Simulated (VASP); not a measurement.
# BaF2 (Fm-3m) in VASP: relaxation of cell and atoms with PBE

Aim: the relaxation of cell and atoms of BaF2 with PBE.

Program: VASP 6.6.1. These are calculated values, not measurements. Logs are shortened: lines on timing, memory, paths and dates and some standing lists are left out, and cuts for length are marked.

## 1. The cell of the first run

It takes space group Fm-3m (No. 225, cubic). The conventional cell has a = 6.245 Å, b = 6.245 Å, c = 6.245 Å, α = 90.00°, β = 90.00°, γ = 90.00°. Within 3.6 Å of Ba (site symmetry m-3m) lie 8 F at 2.70 Å. Within 3.6 Å of F (site symmetry -43m) lie 4 Ba at 2.70 Å and 6 F at 3.12 Å.

## 2. Relaxation of cell and atoms, PBE

INCAR reads:

```
SYSTEM = BaF2
PREC = Accurate
ENCUT = 1350
EDIFF = 1E-7
ISMEAR = -1
SIGMA = 0.02
LREAL = .False.
LASPH = .True.
NELM = 120
ALGO = Normal
ISIF = 3
LWAVE = .False.
LCHARG = .False.
GGA = PE
IBRION = 2
NSW = 80
EDIFFG = -0.005
GGA_COMPAT = .False.
NELMIN = 4
```

KPOINTS reads:

```
regular mesh
0
Gamma
  6 6 6
  0 0 0
```

POSCAR reads:

```
BaF2
1.0
    0.0000000000      3.1224950771      3.1224950771
    3.1224950771      0.0000000000      3.1224950771
    3.1224950771      3.1224950771      0.0000000000
Ba F
1 2
Direct
    0.0000000000      0.0000000000      0.0000000000
    0.2500000000      0.2500000000      0.2500000000
    0.7500000000      0.7500000000      0.7500000000
```

Potentials or basis: VASP PAW PBE potentials, release 64 (Ba_sv, F_h).

Started as:

```
cat potpaw_PBE.64/Ba_sv/POTCAR potpaw_PBE.64/F_h/POTCAR > POTCAR
mpirun -np 1 vasp_std > vasp.out
```

OUTCAR:

```text
SYSTEM = BaF2
   PREC = Accurate
   ENCUT = 1350
   EDIFF = 1E-7
   ISMEAR = -1
   LREAL = .False.
   LASPH = .True.
   NELM = 120
   ISIF = 3
   GGA = PE
   IBRION = 2
   NSW = 80
   EDIFFG = -0.005
   NELMIN = 4

 ion  position               nearest neighbor table
   1  0.000  0.000  0.000-   3 2.70   3 2.70   3 2.70   2 2.70   3 2.70   2 2.70   2 2.70   2 2.70

   2  0.250  0.250  0.250-   1 2.70   1 2.70   1 2.70   1 2.70
   3  0.750  0.750  0.750-   1 2.70   1 2.70   1 2.70   1 2.70

  LATTYP: Found a face centered cubic cell.
 ALAT       =     6.2449901542

  Lattice vectors:

 A1 = (   0.0000000000,   3.1224950771,   3.1224950771)
 A2 = (   3.1224950771,   0.0000000000,   3.1224950771)
 A3 = (   3.1224950771,   3.1224950771,   0.0000000000)

Analysis of symmetry for initial positions (statically):
=====================================================================
 Subroutine PRICEL returns:
 Original cell was already a primitive cell.

 Routine SETGRP: Setting up the symmetry group for a
 face centered cubic supercell.

 Subroutine GETGRP returns: Found 48 space group operations
 (whereof 48 operations were pure point group operations)
 out of a pool of 48 trial point group operations.

The static configuration has the point symmetry O_h .

Analysis of symmetry for dynamics (positions and initial velocities):
=====================================================================
 Subroutine PRICEL returns:
 Original cell was already a primitive cell.

 Routine SETGRP: Setting up the symmetry group for a
 face centered cubic supercell.

 Subroutine GETGRP returns: Found 48 space group operations
 (whereof 48 operations were pure point group operations)
 out of a pool of 48 trial point group operations.

The dynamic configuration has the point symmetry O_h .

 Subroutine INISYM returns: Found 48 space group operations
 (whereof 48 operations are pure point group operations),
 and found     1 'primitive' translations

----------------------------------------------------------------------------------------

                                     Primitive cell

  volume of cell :      60.8885

  direct lattice vectors                    reciprocal lattice vectors
     0.000000000  3.122495077  3.122495077    -0.160128355  0.160128355  0.160128355
     3.122495077  0.000000000  3.122495077     0.160128355 -0.160128355  0.160128355
     3.122495077  3.122495077  0.000000000     0.160128355  0.160128355 -0.160128355

  length of vectors
     4.415874886  4.415874886  4.415874886     0.277350446  0.277350446  0.277350446

  position of ions in fractional coordinates (direct lattice)
     0.000000000  0.000000000  0.000000000
     0.250000000  0.250000000  0.250000000
     0.750000000  0.750000000  0.750000000

  ion indices of the primitive-cell ions
   primitive index   ion index
                 1           1
                 2           2
                 3           3

----------------------------------------------------------------------------------------

 KPOINTS: regular mesh

Automatic generation of k-mesh.
 Grid dimensions read from file:
 generate k-points for:    6    6    6

 Generating k-lattice:

  Cartesian coordinates                     Fractional coordinates (reciprocal lattice)
    -0.026688059  0.026688059  0.026688059     0.166666667  0.000000000  0.000000000
     0.026688059 -0.026688059  0.026688059     0.000000000  0.166666667  0.000000000
     0.026688059  0.026688059 -0.026688059     0.000000000  0.000000000  0.166666667

  Length of vectors
     0.046225074  0.046225074  0.046225074

  Shift w.r.t. Gamma in fractional coordinates (k-lattice)
     0.000000000  0.000000000  0.000000000

 Subroutine IBZKPT returns following result:
 ===========================================

 Found     16 irreducible k-points:

 Following reciprocal coordinates:
            Coordinates               Weight
  0.000000  0.000000  0.000000      1.000000
  0.166667  0.000000  0.000000      8.000000
  0.333333  0.000000  0.000000      8.000000
  0.500000  0.000000  0.000000      4.000000
  0.166667  0.166667  0.000000      6.000000
  0.333333  0.166667  0.000000     24.000000
[... 8 lines left out ...]
 -0.333333  0.333333  0.166667     24.000000
 -0.333333  0.500000  0.166667     12.000000
   k-points           NKPTS =     16   k-points in BZ     NKDIM =     16   number of bands    NBANDS=     16
   number of dos      NEDOS =    301   number of ions     NIONS =      3
   total plane-waves  NPLWV = 157464
   dimension x,y,z NGX =    54 NGY =   54 NGZ =   54
   dimension x,y,z NGXF=   108 NGYF=  108 NGZF=  108
   ions per type =               1   2
   NGX,Y,Z   is equivalent  to a cutoff of  20.33, 20.33, 20.33 a.u.
   NGXF,Y,Z  is equivalent  to a cutoff of  40.66, 40.66, 40.66 a.u.
 SYSTEM =  BaF2
   PREC   = accura    normal or accurate (medium, high low for compatibility)
   ISTART =      0    job   : 0-new  1-cont  2-samecut
   ICHARG =      2    charge: 1-file 2-atom 10-const
   ISPIN  =      1    spin polarized calculation?
   LNONCOLLINEAR =      F non collinear calculations
   LSORBIT =      F    spin-orbit coupling
   LASPH  =      T    aspherical Exc in radial PAW
   ENCUT  = 1350.0 eV  99.22 Ry    9.96 a.u.  13.23 13.23 13.23*2*pi/ulx,y,z
   NELM   =    120;   NELMIN=  4; NELMDL= -5     # of ELM steps
   EDIFF  = 0.1E-06   stopping-criterion for ELM
   LREAL  =      F    real-space projection
   EDIFFG = -.5E-02   stopping-criterion for IOM
   NSW    =     80    number of steps for IOM
   IBRION =      2    ionic relax: 0-MD 1-quasi-New 2-CG
   NFREE  =      1    steps in history (QN), initial steepest desc. (CG)
   ISIF   =      3    stress and relaxation
   ISYM   =      2    0-nonsym 1-usesym 2-fastsym
   POTIM  = 0.5000    time-step for ionic-motion
   TEBEG  =    0.0;   TEEND  =   0.0 temperature during run
   PSTRESS=    0.0 pullay stress
   NELECT =      24.0000    total number of electrons
   NUPDOWN=      -1.0000    fix difference up-down
   EMIN   =  10.00;   EMAX   =-10.00  energy-range for DOS
   EFERMI =   0.00;   METHOD = LEGACY
   ISMEAR =    -1;   SIGMA  =   0.02  broadening in eV -4-tet -1-fermi 0-gaus
   EFERMI_NEDOS =   21; number of points for ismear=-14 and -15
   IALGO  =     38    algorithm
   IMIX   =      4    mixing-type and parameters
     AMIX     =   0.40;   BMIX     =  1.00
     AMIX_MAG =   1.60;   BMIX_MAG =  1.00
  volume/ion in A,a.u.               =      20.30       136.97
  Fermi-wavevector in a.u.,A,eV,Ry     =   1.200329  2.268292 19.603121  1.440789
  Thomas-Fermi vector in A             =   2.336167
   LORBIT       =      0    0 simple, 1 ext, 2 COOP (PROOUT), +10 PAW based schemes
   GGA     = PE    functional components
   LHFCALC =     F    Hartree Fock is set to
   AEXX    =    0.0000 exact exchange contribution
   IVDW    =     0    specifies the selected vdW correction
   LEPSILON=     F    determine dielectric tensor
   LRPA    =     F    only Hartree local field effects (RPA)
 conjugate gradient relaxation of ions
 non-spin polarized calculation
  energy-cutoff  :     1350.00
  volume of cell :       60.89
 maximum number of plane-waves:      6918
 NGX is ok and might be reduce to    54

--------------------------------------- Ionic step        1  -------------------------------------------

 number of electron      23.9999998 magnetization

 Free energy of the ion-electron system (eV)
  ---------------------------------------------------
  ext. energy  EPLUGINS =         0.00000000
  ---------------------------------------------------
  free energy    TOTEN  =       -17.13971993 eV

  energy without entropy =      -17.13971993  energy(sigma->0) =      -17.13971993

------------------------ aborting loop because EDIFF is reached ----------------------------------------

  FORCE on cell =-STRESS in cart. coord.  units (eV):
  Direction    XX          YY          ZZ          XY          YZ          ZX
  --------------------------------------------------------------------------------------
  -------------------------------------------------------------------------------------
  Total        0.3410183      0.3410183      0.3410183      0.0000000      0.0000000     -0.0000000
  in kB        8.9733171      8.9733171      8.9733171      0.0000000      0.0000000     -0.0000000
  external PRESSURE =       8.9733171 kB  Pullay stress =       0.0000000 kB

 VOLUME and BASIS-vectors are now :
 -----------------------------------------------------------------------------
  energy-cutoff  :     1350.00
  volume of cell :       60.89
      direct lattice vectors                 reciprocal lattice vectors
     0.000000000  3.122495077  3.122495077    -0.160128355  0.160128355  0.160128355
     3.122495077  0.000000000  3.122495077     0.160128355 -0.160128355  0.160128355
     3.122495077  3.122495077  0.000000000     0.160128355  0.160128355 -0.160128355
[... 38 lines left out ...]
 POSITION                                       TOTAL-FORCE (eV/Angst)
 -----------------------------------------------------------------------------------
     -0.00000      3.13962      3.13962         0.000000     -0.000000      0.000000
      1.56981      1.56981      1.56981         0.000000      0.000000      0.000000
      4.70943      4.70943      4.70943        -0.000000      0.000000     -0.000000
 -----------------------------------------------------------------------------------
    total drift:                                0.000000      0.000000      0.000000

  FREE ENERGIE OF THE ION-ELECTRON SYSTEM (eV)
  ---------------------------------------------------
  free  energy   TOTEN  =       -17.1423962703 eV

  energy  without entropy=      -17.1423962703  energy(sigma->0) =      -17.14239627

--------------------------------------- Ionic step        3  -------------------------------------------

 number of electron      23.9999999 magnetization

 Free energy of the ion-electron system (eV)
  ---------------------------------------------------
  ext. energy  EPLUGINS =         0.00000000
  ---------------------------------------------------
  free energy    TOTEN  =       -17.14239549 eV

  energy without entropy =      -17.14239549  energy(sigma->0) =      -17.14239549

 E-fermi :  -1.4501     XC(G=0):  -8.5292

 val. band max:       -1.9478952073   @ k =  -0.1667   0.1667   0.0000
 cond. band min:       4.6676455557   @ k =   0.0000   0.0000   0.0000
 fundamental gap:      6.6155407630
 Fermi energy:        -1.4500693223

 k-point     1 :       0.0000    0.0000    0.0000
  band No.  band energies     occupation
      1     -25.1391      2.00000
      2     -20.8160      2.00000
      3     -20.8108      2.00000
      4     -10.0274      2.00000
      5     -10.0274      2.00000
      6     -10.0274      2.00000
[... 8 lines left out ...]
     15       7.1038      0.00000
     16       9.1524      0.00000
[... 305 lines left out ...]
 POSITION                                       TOTAL-FORCE (eV/Angst)
 -----------------------------------------------------------------------------------
      0.00000      0.00000      0.00000        -0.000000      0.000000      0.000000
      1.56943      1.56943      1.56943        -0.000000     -0.000000     -0.000000
      4.70830      4.70830      4.70830         0.000000      0.000000      0.000000
 -----------------------------------------------------------------------------------
    total drift:                                0.000000      0.000000      0.000000

  FREE ENERGIE OF THE ION-ELECTRON SYSTEM (eV)
  ---------------------------------------------------
  free  energy   TOTEN  =       -17.1423954938 eV

  energy  without entropy=      -17.1423954938  energy(sigma->0) =      -17.14239549

 reached required accuracy - stopping structural energy minimisation
```

Wall time 3.3 min (1 thread of Intel Xeon Platinum 8259CL at 2.50GHz (Skylake/Cascade Lake), shared host); peak memory 0.48 GiB.

What came out:

```yaml
Free_energy: -17.1424 eV
Relaxed_volume: 20.62 Å³/atom
Relaxed_cell: a = 4.439 Å, b = 4.439 Å, c = 4.439 Å, α = 60.00°, β = 60.00°, γ = 60.00°
Space_group_after_relaxing_to_0.1_Å: Fm-3m (No. 225)
Energy_gained_by_relaxing: 0.9 meV/atom
Ionic_steps: 3
Pressure_after_relaxing: 0.0 GPa
Band_gap_on_the_k_mesh: 6.62 eV (least direct gap 6.67 eV)
```

The path:
```tsv
step	energy change (eV)	largest force (eV/Å)	pressure (GPa)	volume (Å³)
1	0.0000	0.0000	0.90	60.89
2	-0.0027	0.0000	-0.04	61.90
3	-0.0027	0.0000	0.00	61.85
```

Final structure:
```
Ba F
1.0
     0.00000    3.13887    3.13887
     3.13887    0.00000    3.13887
     3.13887    3.13887    0.00000
Ba F
1 2
Direct
  0.00000 0.00000 0.00000
  0.25000 0.25000 0.25000
  0.75000 0.75000 0.75000
```

Levels at points of the mesh, in eV from the valence-band top:
| k point | band 8 | band 9 | band 10 | band 11 | band 12 | band 13 | band 14 | band 15 | band 16 |
| --- | --- | --- | --- | --- | --- | --- | --- | --- | --- |
| (0.00, 0.00, 0.00) | -1.38 | -1.38 | -0.05 | -0.05 | -0.05 | 6.62 | 9.05 | 9.05 | 11.10 |
| (0.50, 0.00, 0.00) | -0.99 | -0.61 | -0.34 | -0.16 | -0.16 | 8.89 | 9.03 | 9.03 | 9.65 |
| (0.50, 0.50, 0.00) | -0.34 | -0.34 | -0.30 | -0.30 | -0.09 | 7.18 | 8.82 | 10.45 | 11.66 |

Caveat: spin-orbit coupling is left out, which moves the levels of the heavy elements. A k mesh can miss the band edges.
